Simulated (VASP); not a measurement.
Write the native input for VASP 6.6.1 that does the following.

* Task: single point
* Functional: r2SCAN0
* Potentials or basis: VASP PAW PBE potentials, release 64 (B, As)
* Cutoff: 520 eV
* k mesh: 5 × 5 × 5
* Occupations: fermi-dirac, width 0.05 eV
* Spin: no spin polarisation
* Dipole correction: no
* Grid for exact exchange (PRECFOCK): Normal
* Further INCAR settings: ALGO = Normal; EDIFF = 1e-06; NBANDS = 11
* Share of exact exchange: 0.25

BAs:

```
CELL_PARAMETERS angstrom
2.93437 0.00000 0.00000
0.00000 2.93437 0.00000
0.00000 0.00000 2.93437
ATOMIC_POSITIONS crystal
B 0.50000 0.50000 0.50000
As 0.00000 0.00000 0.00000
```

One way to write it, as run:

POSCAR

```
BAs
1.0
    2.9343700000      0.0000000000      0.0000000000
    0.0000000000      2.9343700000      0.0000000000
    0.0000000000      0.0000000000      2.9343700000
B As
1 1
Direct
    0.5000000000      0.5000000000      0.5000000000
    0.0000000000      0.0000000000      0.0000000000
```

INCAR.step1

```
SYSTEM = BAs
ALGO = Normal ; EDIFF = 1E-5
ENCUT = 520 ; GGA = PE
ISIF = 2 ; ISMEAR = -1
LASPH = .TRUE. ; LCHARG = .FALSE.
LREAL = .FALSE. ; LWAVE = .TRUE.
NBANDS = 11 ; NELM = 60
PREC = Accurate ; SIGMA = 0.05
```

INCAR.step2

```
SYSTEM = BAs
AEXX = 0.25 ; ALGO = Normal
EDIFF = 1E-6 ; ENCUT = 520
ISIF = 2 ; ISMEAR = -1
ISTART = 1 ; LASPH = .TRUE.
LCHARG = .FALSE. ; LHFCALC = .TRUE.
LMIXTAU = .TRUE. ; LREAL = .FALSE.
LWAVE = .FALSE. ; METAGGA = R2SCAN
NBANDS = 11 ; NELM = 60
PREC = Accurate ; PRECFOCK = Normal
SIGMA = 0.05
```

KPOINTS

```
k-points
0
G
  5 5 5
  0 0 0
```

Potentials or basis: VASP PAW PBE potentials, release 64 (B, As).

Launch:

```bash
$ cat potpaw_PBE.64/B/POTCAR potpaw_PBE.64/As/POTCAR > POTCAR
$ cp INCAR.step1 INCAR
$ mpirun -np 1 vasp_std > vasp.out
$ cp INCAR.step2 INCAR
$ mpirun -np 1 vasp_std > vasp.out
```

It gave:

```
Pressure               : -7.5 GPa
Band gap on the k mesh : zero (bands 4 and 5 overlap by 4.93 eV)
```

Caveat: the k points lie up to 0.43 Å⁻¹ apart, too coarse for converged energies and pressures of a metal; the PAW data sets were made with another functional, which shifts forces and pressure a little.

Run time: 90 s on 1 thread of Intel(R) Xeon(R) 6975P-C (Granite Rapids), on a shared host, peak memory 0.15 GiB.
